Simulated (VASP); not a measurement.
# GaN in VASP: single point with PBE

Aim: the single point of GaN with PBE.

Program: VASP 6.6.1. These are calculated values, not measurements. Logs are shortened: lines on timing, memory, paths and dates and some standing lists are left out, and cuts for length are marked.

## Step 1: The cell of the first run

The typed cell holds 8 atoms: a = 3.218 Å, b = 3.218 Å, c = 10.649 Å, α = 81.31°, β = 81.31°, γ = 60.00°.

## Step 2: Single point, PBE

The input, INCAR:

```
PREC = Accurate
ENCUT = 520
EDIFF = 1E-7
ISMEAR = 0
SIGMA = 0.05
LREAL = F
LASPH = T
NELM = 60
ALGO = Normal
ISIF = 2
LWAVE = F
LCHARG = F
GGA = PE
NBANDS = 46
```

The input, KPOINTS:

```
Automatic mesh
0
Gamma
  10 10 3
```

The input, POSCAR:

```
GaN
1.0
   -3.2184289111      0.0000000000      0.0000000000
   -1.6092144555     -2.7872411973      0.0000000000
   -1.6090535341     -0.9289874911     10.4860608832
Ga N
4 4
Direct
    0.2813999127      0.2813999127      0.1558158435
    0.1147499127      0.1147499127      0.6558158435
    0.3647582460      0.3647582460      0.9058158435
    0.5314082460      0.5314082460      0.4058158435
    0.0519667540      0.0519667540      0.8441841565
    0.2186167540      0.2186167540      0.3441841565
    0.6352750873      0.6352750873      0.0941841565
    0.4686250873      0.4686250873      0.5941841565
```

Potentials or basis: VASP PAW PBE potentials, release 64 (Ga_d, N).

Run with:

```console
> cat potpaw_PBE.64/Ga_d/POTCAR potpaw_PBE.64/N/POTCAR > POTCAR
> mpirun -np 1 vasp_std > vasp.out
```

OUTCAR:

```text
PREC = Accurate
   ENCUT = 520
   EDIFF = 1E-7
   ISMEAR = 0
   LREAL = F
   LASPH = T
   NELM = 60
   ISIF = 2
   GGA = PE

 ion  position               nearest neighbor table
   1  0.281  0.281  0.156-   7 1.97   7 1.97   7 1.97   6 1.98   3 2.62
   2  0.115  0.115  0.656-   8 1.97   8 1.97   8 1.97   5 1.98
   3  0.365  0.365  0.906-   5 1.97   5 1.97   5 1.97   1 2.62
   4  0.531  0.531  0.406-   6 1.97   6 1.97   6 1.97   8 1.98
   5  0.052  0.052  0.844-   3 1.97   3 1.97   3 1.97   2 1.98
   6  0.219  0.219  0.344-   4 1.97   4 1.97   4 1.97   1 1.98
   7  0.635  0.635  0.094-   1 1.97   1 1.97   1 1.97
   8  0.469  0.469  0.594-   2 1.97   2 1.97   2 1.97   4 1.98

  LATTYP: Found a base centered monoclinic cell.
 ALAT       =     5.5744823945
 B/A-ratio  =     0.5773502692
 C/A-ratio  =     1.9103821593
 COS(beta)  =    -0.1744677097

  Lattice vectors:

 A1 = (   3.2184289111,   0.0000000000,   0.0000000000)
 A2 = (   1.6092144555,   2.7872411973,   0.0000000000)
 A3 = (  -1.6090535341,  -0.9289874911,  10.4860608832)

Analysis of symmetry for initial positions (statically):
=====================================================================
 Subroutine PRICEL returns:
 Original cell was already a primitive cell.

 Routine SETGRP: Setting up the symmetry group for a
 base centered monoclinic supercell.

 Subroutine GETGRP returns: Found  2 space group operations
 (whereof  2 operations were pure point group operations)
 out of a pool of  4 trial point group operations.

The static configuration has the point symmetry C_1h.

Analysis of symmetry for dynamics (positions and initial velocities):
=====================================================================
 Subroutine PRICEL returns:
 Original cell was already a primitive cell.

 Routine SETGRP: Setting up the symmetry group for a
 base centered monoclinic supercell.

 Subroutine GETGRP returns: Found  2 space group operations
 (whereof  2 operations were pure point group operations)
 out of a pool of  4 trial point group operations.

The dynamic configuration has the point symmetry C_1h.

 Subroutine INISYM returns: Found  2 space group operations
 (whereof  2 operations are pure point group operations),
 and found     1 'primitive' translations

----------------------------------------------------------------------------------------

                                     Primitive cell

  volume of cell :      94.0656

  direct lattice vectors                    reciprocal lattice vectors
    -3.218428911  0.000000000  0.000000000    -0.310710607  0.179388852 -0.031785053
    -1.609214456 -2.787241197  0.000000000     0.000000000 -0.358777705 -0.031785053
    -1.609053534 -0.928987491 10.486060883     0.000000000  0.000000000  0.095364695

  length of vectors
     3.218428911  3.218428911 10.649391714     0.360182914  0.360182914  0.095364695

  position of ions in fractional coordinates (direct lattice)
     0.281399913  0.281399913  0.155815844
     0.114749913  0.114749913  0.655815844
     0.364758246  0.364758246  0.905815844
     0.531408246  0.531408246  0.405815844
     0.051966754  0.051966754  0.844184156
     0.218616754  0.218616754  0.344184156
     0.635275087  0.635275087  0.094184156
     0.468625087  0.468625087  0.594184156

  ion indices of the primitive-cell ions
   primitive index   ion index
                 1           1
                 2           2
                 3           3
                 4           4
                 5           5
                 6           6
                 7           7
                 8           8

----------------------------------------------------------------------------------------

 KPOINTS: Automatic mesh

Automatic generation of k-mesh.
 Grid dimensions read from file:
 generate k-points for:   10   10    3

 Generating k-lattice:

  Cartesian coordinates                     Fractional coordinates (reciprocal lattice)
    -0.031071061  0.017938885 -0.003178505     0.100000000  0.000000000  0.000000000
     0.000000000 -0.035877770 -0.003178505     0.000000000  0.100000000  0.000000000
     0.000000000  0.000000000  0.031788232     0.000000000  0.000000000  0.333333333

  Length of vectors
     0.036018291  0.036018291  0.031788232

  Shift w.r.t. Gamma in fractional coordinates (k-lattice)
     0.000000000  0.000000000  0.000000000

 -----------------------------------------------------------------------------
|                                                                             |
|           W    W    AA    RRRRR   N    N  II  N    N   GGGG   !!!           |
|           W    W   A  A   R    R  NN   N  II  NN   N  G    G  !!!           |
|           W    W  A    A  R    R  N N  N  II  N N  N  G       !!!           |
|           W WW W  AAAAAA  RRRRR   N  N N  II  N  N N  G  GGG   !            |
|           WW  WW  A    A  R   R   N   NN  II  N   NN  G    G                |
|           W    W  A    A  R    R  N    N  II  N    N   GGGG   !!!           |
|                                                                             |
|     Your reciprocal lattice and k-lattice belong to different lattice       |
|     classes:                                                                |
|                                                                             |
|        The reciprocal lattice is rhombohedral (trigonal),                   |
|        whereas your k-lattice is base-centered monoclinic.                  |
|                                                                             |
|     Results are often still useful ...                                      |
|                                                                             |
 -----------------------------------------------------------------------------

 WARNING: IBZKPT: internal override: KBLOWUP is changed to .FALSE.
      ... skipping the blow-up phase ...

 Subroutine IBZKPT returns following result:
 ===========================================

 Found     86 irreducible k-points:

 Following reciprocal coordinates:
            Coordinates               Weight
  0.000000  0.000000  0.000000      1.000000
  0.100000  0.000000  0.000000      4.000000
  0.200000  0.000000  0.000000      4.000000
  0.300000  0.000000  0.000000      4.000000
  0.400000  0.000000  0.000000      4.000000
  0.500000 -0.000000  0.000000      2.000000
[... 16 lines left out ...]
  0.300000  0.300000  0.000000      2.000000
  0.400000  0.300000  0.000000      4.000000
 [... further k-points ...]
   k-points           NKPTS =     86   k-points in BZ     NKDIM =     86   number of bands    NBANDS=     46
   number of dos      NEDOS =    301   number of ions     NIONS =      8
   total plane-waves  NPLWV =  46080
   dimension x,y,z NGX =    24 NGY =   24 NGZ =   80
   dimension x,y,z NGXF=    48 NGYF=   48 NGZF=  160
   ions per type =               4   4
   NGX,Y,Z   is equivalent  to a cutoff of  12.40, 12.40, 12.49 a.u.
   NGXF,Y,Z  is equivalent  to a cutoff of  24.79, 24.79, 24.98 a.u.
 SYSTEM =  unknown system
   PREC   = accura    normal or accurate (medium, high low for compatibility)
   ISTART =      0    job   : 0-new  1-cont  2-samecut
   ICHARG =      2    charge: 1-file 2-atom 10-const
   ISPIN  =      1    spin polarized calculation?
   LNONCOLLINEAR =      F non collinear calculations
   LSORBIT =      F    spin-orbit coupling
   LASPH  =      T    aspherical Exc in radial PAW
   ENCUT  =  520.0 eV  38.22 Ry    6.18 a.u.   5.98  5.98 19.80*2*pi/ulx,y,z
   NELM   =     60;   NELMIN=  2; NELMDL= -5     # of ELM steps
   EDIFF  = 0.1E-06   stopping-criterion for ELM
   LREAL  =      F    real-space projection
   EDIFFG = 0.1E-05   stopping-criterion for IOM
   NSW    =      0    number of steps for IOM
   IBRION =     -1    ionic relax: 0-MD 1-quasi-New 2-CG
   NFREE  =      0    steps in history (QN), initial steepest desc. (CG)
   ISIF   =      2    stress and relaxation
   ISYM   =      2    0-nonsym 1-usesym 2-fastsym
   POTIM  = 0.5000    time-step for ionic-motion
   TEBEG  =    0.0;   TEEND  =   0.0 temperature during run
   PSTRESS=    0.0 pullay stress
   NELECT =      72.0000    total number of electrons
   NUPDOWN=      -1.0000    fix difference up-down
   EMIN   =  10.00;   EMAX   =-10.00  energy-range for DOS
   EFERMI =   0.00;   METHOD = LEGACY
   ISMEAR =     0;   SIGMA  =   0.05  broadening in eV -4-tet -1-fermi 0-gaus
   EFERMI_NEDOS =   21; number of points for ismear=-14 and -15
   IALGO  =     38    algorithm
   IMIX   =      4    mixing-type and parameters
     AMIX     =   0.40;   BMIX     =  1.00
     AMIX_MAG =   1.60;   BMIX_MAG =  1.00
  volume/ion in A,a.u.               =      11.76        79.35
  Fermi-wavevector in a.u.,A,eV,Ry     =   1.497529  2.829920 30.512351  2.242595
  Thomas-Fermi vector in A             =   2.609406
   LORBIT       =      0    0 simple, 1 ext, 2 COOP (PROOUT), +10 PAW based schemes
   GGA     = PE    functional components
   LHFCALC =     F    Hartree Fock is set to
   AEXX    =    0.0000 exact exchange contribution
   IVDW    =     0    specifies the selected vdW correction
   LEPSILON=     F    determine dielectric tensor
   LRPA    =     F    only Hartree local field effects (RPA)
 non-spin polarized calculation
 Gauss-broadening in eV      SIGMA  =   0.05
  energy-cutoff  :      520.00
  volume of cell :       94.07
 maximum number of plane-waves:      2563
   NGX = 11   NGY = 11   NGZ = 39

 number of electron      72.0000004 magnetization

 Free energy of the ion-electron system (eV)
  ---------------------------------------------------
  ext. energy  EPLUGINS =         0.00000000
  ---------------------------------------------------
  free energy    TOTEN  =       -47.28042349 eV

  energy without entropy =      -47.28042349  energy(sigma->0) =      -47.28042349

 E-fermi :   5.4692     XC(G=0): -11.5594

 val. band max:        5.1982290930   @ k =   0.0000   0.0000   0.0000
 cond. band min:       6.2415523540   @ k =   0.0000   0.0000   0.0000
 fundamental gap:      1.0433232611
 Fermi energy:         5.4692034010

 k-point     1 :       0.0000    0.0000    0.0000
  band No.  band energies     occupation
      1     -10.7804      2.00000
      2     -10.3294      2.00000
      3     -10.0773      2.00000
      4      -9.5960      2.00000
      5      -8.9349      2.00000
      6      -8.9348      2.00000
[... 1165 lines left out ...]
     45      13.9757      0.00000
     46      14.5909      0.00000

 [... further k-points ...]
[... 5 lines left out ...]
  --------------------------------------------------------------------------------------
  -------------------------------------------------------------------------------------
  Total       -1.7899234     -1.7881248      1.8456189     -0.0015576     -0.0000156     -0.0000270
  in kB      -30.4869637    -30.4563296     31.4356013     -0.0265299     -0.0002656     -0.0004593
  external PRESSURE =      -9.8358973 kB  Pullay stress =       0.0000000 kB

 VOLUME and BASIS-vectors are now :
 -----------------------------------------------------------------------------
  energy-cutoff  :      520.00
  volume of cell :       94.07
      direct lattice vectors                 reciprocal lattice vectors
    -3.218428911  0.000000000  0.000000000    -0.310710607  0.179388852 -0.031785053
    -1.609214456 -2.787241197  0.000000000     0.000000000 -0.358777705 -0.031785053
    -1.609053534 -0.928987491 10.486060883     0.000000000  0.000000000  0.095364695

 POSITION                                       TOTAL-FORCE (eV/Angst)
 -----------------------------------------------------------------------------------
     -1.60921     -0.92908      1.63389         0.000104      0.000060      0.767290
     -1.60921     -0.92908      6.87692        -0.000032     -0.000018     -0.259465
     -3.21843     -1.85816      9.49844        -0.000237     -0.000137     -0.446813
     -3.21843     -1.85816      4.25541         0.000064      0.000037     -0.281917
     -1.60921     -0.92908      8.85217         0.000026      0.000015      0.231592
     -1.60921     -0.92908      3.60914        -0.000039     -0.000023      0.306235
     -3.21843     -1.85816      0.98762         0.000101      0.000058     -0.527560
     -3.21843     -1.85816      6.23065         0.000013      0.000008      0.210638
 -----------------------------------------------------------------------------------
    total drift:                               -0.000004     -0.000002     -0.001207

  FREE ENERGIE OF THE ION-ELECTRON SYSTEM (eV)
  ---------------------------------------------------
  free  energy   TOTEN  =       -47.2804234906 eV

  energy  without entropy=      -47.2804234906  energy(sigma->0) =      -47.28042349
```

Run time: 6.8 min. Hardware: 1 thread of Intel Xeon 6975P-C (Granite Rapids), shared host; peak memory 0.38 GiB.

Results:

| Item | Value |
| --- | --- |
| Free energy | -47.2804 eV |
| Pressure | -1.0 GPa |
| Largest force | 0.767 eV/Å |
| Band gap on the k mesh | 1.04 eV, direct |

Forces on the atoms (eV/Å):
```
Ga   0.000  0.000  0.767
Ga   0.000  0.000 -0.259
Ga   0.000  0.000 -0.447
Ga   0.000  0.000 -0.282
N    0.000  0.000  0.232
N    0.000  0.000  0.306
N    0.000  0.000 -0.528
N    0.000  0.000  0.211
```

Stress tensor (GPa, compression positive):
```
-3.05  0.00  0.00
 0.00 -3.05  0.00
 0.00  0.00  3.14
```
